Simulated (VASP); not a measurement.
Input of a VASP 6.6.1 run:

INCAR

```
PREC = Accurate
ENCUT = 400
EDIFF = 1E-6
ISMEAR = 0
SIGMA = 0.1
LREAL = False
LASPH = True
NELM = 120
ALGO = Normal
ISIF = 2
LWAVE = False
LCHARG = True
LDIPOL = True
IDIPOL = 3
DIPOL = 0.5 0.5 0.500
GGA = PE
LELF = True
LVHAR = True
LVACPOTAV = True
NBANDS = 20
GGA_COMPAT = False
NELMDL = -8
```

File KPOINTS:

```
Automatic mesh
0
Gamma
  4 4 1
```

Contents of POSCAR:

```
NbSn
1.0
    4.3173420000      0.0000000000      0.0000000000
    0.0000000000      4.3173420000      0.0000000000
    0.0000000000      0.0000000000     14.0000000000
Nb Sn
1 1
Direct
    0.0000000000      0.0000000000      0.5000000000
    0.5000000000      0.5000000000      0.5000000000
```

Potentials or basis: VASP PAW PBE potentials, release 64 (Nb_sv, Sn_d).

Run with:

```console
$ cat potpaw_PBE.64/Nb_sv/POTCAR potpaw_PBE.64/Sn_d/POTCAR > POTCAR
$ mpirun -np 1 vasp_std > vasp.out
```

Question: What does it give for the band gap on the k mesh?

Answer: Zero (an odd number of electrons rules out a gap without spin polarisation).

Caveat: spin-orbit coupling is left out, which moves the levels of the heavy elements.

Cost: the PBE single point behind this (2 atoms in its input) took 33 s of wall time on one MPI rank of Intel Xeon 8481C. The host was shared, so the time is rough.
